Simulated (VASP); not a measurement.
# InGaP2 (P-4m2) in VASP: single point with PBE

Aim: the single point of InGaP2 with PBE.

Program: VASP 6.6.1. These are calculated values, not measurements. Logs are shortened: lines on timing, memory, paths and dates and some standing lists are left out, and cuts for length are marked.

### 1 The cell of the first run

It takes space group P-4m2 (No. 115, tetragonal). Conventional cell: a = 4.004 Å, b = 4.004 Å, c = 5.713 Å, α = 90.00°, β = 90.00°, γ = 90.00°. Within 3.2 Å of Ga (site symmetry -4m2) lie 4 P at 2.39 Å. P (site symmetry 2mm) has 2 Ga at 2.39 Å and 2 In at 2.53 Å within 3.2 Å. Within 3.3 Å of In (site symmetry -4m2) lie 4 P at 2.53 Å.

### 2 Single point, PBE

Input file INCAR:

```
ALGO = Normal
EDIFF = 1E-6
ENCUT = 500
GGA = PE
GGA_COMPAT = F
ISIF = 2
ISMEAR = 0
LASPH = T
LCHARG = F
LREAL = F
LWAVE = F
NBANDS = 26
NELM = 120
PREC = Accurate
SIGMA = 0.01
```

Input file KPOINTS:

```
k-points
0
Gamma
  4 4 4
```

Input file POSCAR:

```
InGaP2
1.0
    4.0043302174      0.0000000000      0.0000000000
    0.0000000000      4.0043302174      0.0000000000
    0.0000000000      0.0000000000      5.7125965233
Ga P In
1 2 1
Direct
    0.0000000000      0.0000000000      0.0000000000
    0.0000000000      0.5000000000      0.2286480184
    0.5000000000      0.0000000000      0.7713519816
    0.5000000000      0.5000000000      0.5000000000
```

Potentials or basis: VASP PAW PBE potentials, release 64 (Ga_d, P, In_d).

The run is started by

```
cat potpaw_PBE.64/Ga_d/POTCAR potpaw_PBE.64/P/POTCAR potpaw_PBE.64/In_d/POTCAR > POTCAR
mpirun -np 1 vasp_std > vasp.out
```

OUTCAR:

```text
EDIFF = 1E-6
   ENCUT = 500
   GGA = PE
   ISIF = 2
   ISMEAR = 0
   LASPH = T
   LREAL = F
   NELM = 120
   PREC = Accurate

 ion  position               nearest neighbor table
   1  0.000  0.000  0.000-   2 2.39   3 2.39   2 2.39   3 2.39
   2  0.000  0.500  0.229-   1 2.39   1 2.39   4 2.53   4 2.53
   3  0.500  0.000  0.771-   1 2.39   1 2.39   4 2.53   4 2.53
   4  0.500  0.500  0.500-   2 2.53   3 2.53   3 2.53   2 2.53

  LATTYP: Found a simple tetragonal cell.
 ALAT       =     4.0043302174
 C/A-ratio  =     1.4266047536

  Lattice vectors:

 A1 = (   4.0043302174,   0.0000000000,   0.0000000000)
 A2 = (   0.0000000000,   4.0043302174,   0.0000000000)
 A3 = (   0.0000000000,   0.0000000000,   5.7125965233)

Analysis of symmetry for initial positions (statically):
=====================================================================
 Subroutine PRICEL returns:
 Original cell was already a primitive cell.

 Routine SETGRP: Setting up the symmetry group for a
 simple tetragonal supercell.

 Subroutine GETGRP returns: Found  8 space group operations
 (whereof  8 operations were pure point group operations)
 out of a pool of 16 trial point group operations.

The static configuration has the point symmetry D_2d.

Analysis of symmetry for dynamics (positions and initial velocities):
=====================================================================
 Subroutine PRICEL returns:
 Original cell was already a primitive cell.

 Routine SETGRP: Setting up the symmetry group for a
 simple tetragonal supercell.

 Subroutine GETGRP returns: Found  8 space group operations
 (whereof  8 operations were pure point group operations)
 out of a pool of 16 trial point group operations.

The dynamic configuration has the point symmetry D_2d.

 Subroutine INISYM returns: Found  8 space group operations
 (whereof  8 operations are pure point group operations),
 and found     1 'primitive' translations

----------------------------------------------------------------------------------------

                                     Primitive cell

  volume of cell :      91.5995

  direct lattice vectors                    reciprocal lattice vectors
     4.004330217  0.000000000  0.000000000     0.249729654  0.000000000  0.000000000
     0.000000000  4.004330217  0.000000000     0.000000000  0.249729654  0.000000000
     0.000000000  0.000000000  5.712596523     0.000000000  0.000000000  0.175051747

  length of vectors
     4.004330217  4.004330217  5.712596523     0.249729654  0.249729654  0.175051747

  position of ions in fractional coordinates (direct lattice)
     0.000000000  0.000000000  0.000000000
     0.000000000  0.500000000  0.228648018
     0.500000000  0.000000000  0.771351982
     0.500000000  0.500000000  0.500000000

  ion indices of the primitive-cell ions
   primitive index   ion index
                 1           1
                 2           2
                 3           3
                 4           4

----------------------------------------------------------------------------------------

 KPOINTS: k-points

Automatic generation of k-mesh.
 Grid dimensions read from file:
 generate k-points for:    4    4    4

 Generating k-lattice:

  Cartesian coordinates                     Fractional coordinates (reciprocal lattice)
     0.062432414  0.000000000  0.000000000     0.250000000  0.000000000  0.000000000
     0.000000000  0.062432414  0.000000000     0.000000000  0.250000000  0.000000000
     0.000000000  0.000000000  0.043762937     0.000000000  0.000000000  0.250000000

  Length of vectors
     0.062432414  0.062432414  0.043762937

  Shift w.r.t. Gamma in fractional coordinates (k-lattice)
     0.000000000  0.000000000  0.000000000

 Subroutine IBZKPT returns following result:
 ===========================================

 Found     18 irreducible k-points:

 Following reciprocal coordinates:
            Coordinates               Weight
  0.000000  0.000000  0.000000      1.000000
  0.250000  0.000000  0.000000      4.000000
  0.500000  0.000000  0.000000      2.000000
  0.250000  0.250000  0.000000      4.000000
  0.500000  0.250000  0.000000      4.000000
  0.500000  0.500000  0.000000      1.000000
[... 10 lines left out ...]
  0.500000  0.250000  0.500000      4.000000
  0.500000  0.500000  0.500000      1.000000
   k-points           NKPTS =     18   k-points in BZ     NKDIM =     18   number of bands    NBANDS=     26
   number of dos      NEDOS =    301   number of ions     NIONS =      4
   total plane-waves  NPLWV =  37800
   dimension x,y,z NGX =    30 NGY =   30 NGZ =   42
   dimension x,y,z NGXF=    60 NGYF=   60 NGZF=   84
   ions per type =               1   2   1
   NGX,Y,Z   is equivalent  to a cutoff of  12.45, 12.45, 12.22 a.u.
   NGXF,Y,Z  is equivalent  to a cutoff of  24.91, 24.91, 24.45 a.u.
 SYSTEM =  unknown system
   PREC   = accura    normal or accurate (medium, high low for compatibility)
   ISTART =      0    job   : 0-new  1-cont  2-samecut
   ICHARG =      2    charge: 1-file 2-atom 10-const
   ISPIN  =      1    spin polarized calculation?
   LNONCOLLINEAR =      F non collinear calculations
   LSORBIT =      F    spin-orbit coupling
   LASPH  =      T    aspherical Exc in radial PAW
   ENCUT  =  500.0 eV  36.75 Ry    6.06 a.u.   7.30  7.30 10.42*2*pi/ulx,y,z
   NELM   =    120;   NELMIN=  2; NELMDL= -5     # of ELM steps
   EDIFF  = 0.1E-05   stopping-criterion for ELM
   LREAL  =      F    real-space projection
   EDIFFG = 0.1E-04   stopping-criterion for IOM
   NSW    =      0    number of steps for IOM
   IBRION =     -1    ionic relax: 0-MD 1-quasi-New 2-CG
   NFREE  =      0    steps in history (QN), initial steepest desc. (CG)
   ISIF   =      2    stress and relaxation
   ISYM   =      2    0-nonsym 1-usesym 2-fastsym
   POTIM  = 0.5000    time-step for ionic-motion
   TEBEG  =    0.0;   TEEND  =   0.0 temperature during run
   PSTRESS=    0.0 pullay stress
   NELECT =      36.0000    total number of electrons
   NUPDOWN=      -1.0000    fix difference up-down
   EMIN   =  10.00;   EMAX   =-10.00  energy-range for DOS
   EFERMI =   0.00;   METHOD = LEGACY
   ISMEAR =     0;   SIGMA  =   0.01  broadening in eV -4-tet -1-fermi 0-gaus
   EFERMI_NEDOS =   21; number of points for ismear=-14 and -15
   IALGO  =     38    algorithm
   IMIX   =      4    mixing-type and parameters
     AMIX     =   0.40;   BMIX     =  1.00
     AMIX_MAG =   1.60;   BMIX_MAG =  1.00
  volume/ion in A,a.u.               =      22.90       154.54
  Fermi-wavevector in a.u.,A,eV,Ry     =   1.199162  2.266088 19.565038  1.437990
  Thomas-Fermi vector in A             =   2.335032
   LORBIT       =      0    0 simple, 1 ext, 2 COOP (PROOUT), +10 PAW based schemes
   GGA     = PE    functional components
   LHFCALC =     F    Hartree Fock is set to
   AEXX    =    0.0000 exact exchange contribution
   IVDW    =     0    specifies the selected vdW correction
   LEPSILON=     F    determine dielectric tensor
   LRPA    =     F    only Hartree local field effects (RPA)
 non-spin polarized calculation
 Gauss-broadening in eV      SIGMA  =   0.01
  energy-cutoff  :      500.00
  volume of cell :       91.60
 maximum number of plane-waves:      2357
 NGX is ok and might be reduce to    30
   NGX = 15   NGY = 15   NGZ = 21

 number of electron      36.0000000 magnetization

 Free energy of the ion-electron system (eV)
  ---------------------------------------------------
  ext. energy  EPLUGINS =         0.00000000
  ---------------------------------------------------
  free energy    TOTEN  =       -17.33458001 eV

  energy without entropy =      -17.33458001  energy(sigma->0) =      -17.33458001

 E-fermi :   5.0566     XC(G=0):  -9.4948

 val. band max:        4.9382815863   @ k =   0.0000   0.0000   0.0000
 cond. band min:       5.8517683481   @ k =   0.0000   0.0000   0.0000
 fundamental gap:      0.9134867618
 Fermi energy:         5.0565943156

 k-point     1 :       0.0000    0.0000    0.0000
  band No.  band energies     occupation
      1      -9.7709      2.00000
      2      -9.6978      2.00000
      3      -9.6978      2.00000
      4      -9.6596      2.00000
      5      -9.6084      2.00000
      6      -9.3865      2.00000
[... 18 lines left out ...]
     25      13.3669      0.00000
     26      14.1362      0.00000

 k-point     2 :       0.2500    0.0000    0.0000
  band No.  band energies     occupation
      1      -9.7591      2.00000
      2      -9.7150      2.00000
      3      -9.6957      2.00000
      4      -9.6519      2.00000
      5      -9.6132      2.00000
      6      -9.3597      2.00000
[... 18 lines left out ...]
     25      12.5534      0.00000
     26      12.8781      0.00000

 k-point     3 :       0.5000    0.0000    0.0000
  band No.  band energies     occupation
      1      -9.7518      2.00000
      2      -9.7284      2.00000
      3      -9.6935      2.00000
      4      -9.6438      2.00000
      5      -9.6180      2.00000
      6      -9.3518      2.00000
[... 18 lines left out ...]
     25      10.9459      0.00000
     26      11.2681      0.00000

 k-point     4 :       0.2500    0.2500    0.0000
  band No.  band energies     occupation
      1      -9.7549      2.00000
      2      -9.7324      2.00000
      3      -9.6874      2.00000
      4      -9.6480      2.00000
      5      -9.6193      2.00000
      6      -9.3367      2.00000
[... 18 lines left out ...]
     25      11.3753      0.00000
     26      11.6500      0.00000

 k-point     5 :       0.5000    0.2500    0.0000
  band No.  band energies     occupation
      1      -9.7580      2.00000
      2      -9.7457      2.00000
      3      -9.6780      2.00000
      4      -9.6420      2.00000
      5      -9.6253      2.00000
      6      -9.3339      2.00000
[... 18 lines left out ...]
     25      13.0783      0.00000
     26      13.3298      0.00000

 k-point     6 :       0.5000    0.5000    0.0000
  band No.  band energies     occupation
      1      -9.7650      2.00000
      2      -9.7650      2.00000
      3      -9.6596      2.00000
      4      -9.6397      2.00000
      5      -9.6325      2.00000
      6      -9.3179      2.00000
[... 253 lines left out ...]
 k-point    15 :       0.5000    0.0000    0.5000
  band No.  band energies     occupation
      1      -9.7554      2.00000
      2      -9.7286      2.00000
      3      -9.6951      2.00000
      4      -9.6445      2.00000
      5      -9.6200      2.00000
      6      -9.3615      2.00000
[... 18 lines left out ...]
     25      12.3848      0.00000
     26      12.7020      0.00000

 k-point    16 :       0.2500    0.2500    0.5000
  band No.  band energies     occupation
      1      -9.7529      2.00000
      2      -9.7282      2.00000
      3      -9.6882      2.00000
      4      -9.6472      2.00000
      5      -9.6197      2.00000
      6      -9.3530      2.00000
[... 18 lines left out ...]
     25      10.6475      0.00000
     26      11.2875      0.00000

 k-point    17 :       0.5000    0.2500    0.5000
  band No.  band energies     occupation
      1      -9.7551      2.00000
      2      -9.7406      2.00000
      3      -9.6788      2.00000
      4      -9.6413      2.00000
      5      -9.6254      2.00000
      6      -9.3488      2.00000
[... 18 lines left out ...]
     25      12.0593      0.00000
     26      12.8711      0.00000

 k-point    18 :       0.5000    0.5000    0.5000
  band No.  band energies     occupation
      1      -9.7553      2.00000
      2      -9.7553      2.00000
      3      -9.6599      2.00000
      4      -9.6375      2.00000
      5      -9.6307      2.00000
      6      -9.3368      2.00000
[... 18 lines left out ...]
     25      10.9682      0.00000
     26      11.0621      0.00000

------------------------ aborting loop because EDIFF is reached ----------------------------------------

  FORCE on cell =-STRESS in cart. coord.  units (eV):
  Direction    XX          YY          ZZ          XY          YZ          ZX
  --------------------------------------------------------------------------------------
  -------------------------------------------------------------------------------------
  Total        1.2863783      1.2863783      0.8962901      0.0000000      0.0000000      0.0000000
  in kB       22.5001789     22.5001789     15.6771051      0.0000000      0.0000000      0.0000000
  external PRESSURE =      20.2258210 kB  Pullay stress =       0.0000000 kB

 VOLUME and BASIS-vectors are now :
 -----------------------------------------------------------------------------
  energy-cutoff  :      500.00
  volume of cell :       91.60
      direct lattice vectors                 reciprocal lattice vectors
     4.004330217  0.000000000  0.000000000     0.249729654  0.000000000  0.000000000
     0.000000000  4.004330217  0.000000000     0.000000000  0.249729654  0.000000000
     0.000000000  0.000000000  5.712596523     0.000000000  0.000000000  0.175051747

 POSITION                                       TOTAL-FORCE (eV/Angst)
 -----------------------------------------------------------------------------------
      0.00000      0.00000      0.00000         0.000000     -0.000000      0.000000
      0.00000      2.00217      1.30617         0.000000      0.000000     -0.004502
      2.00217      0.00000      4.40642         0.000000     -0.000000      0.004502
      2.00217      2.00217      2.85630         0.000000     -0.000000      0.000000
 -----------------------------------------------------------------------------------
    total drift:                                0.000000      0.000000      0.000000

  FREE ENERGIE OF THE ION-ELECTRON SYSTEM (eV)
  ---------------------------------------------------
  free  energy   TOTEN  =       -17.3345800061 eV

  energy  without entropy=      -17.3345800061  energy(sigma->0) =      -17.33458001
```

Run time: 86 s. Hardware: 1 thread of Intel Xeon 8481C, shared host; peak memory 0.2 GiB.

What came out:

* Free energy: -17.3346 eV
* Pressure: 2.0 GPa
* Largest force: 0.005 eV/Å
* Band gap on the k mesh: 0.91 eV

Forces on the atoms (eV/Å):
```
Ga   0.000  0.000  0.000
P    0.000  0.000 -0.005
P    0.000  0.000  0.005
In   0.000  0.000  0.000
```

Caveat: spin-orbit coupling is left out, which moves the levels of the heavy elements.
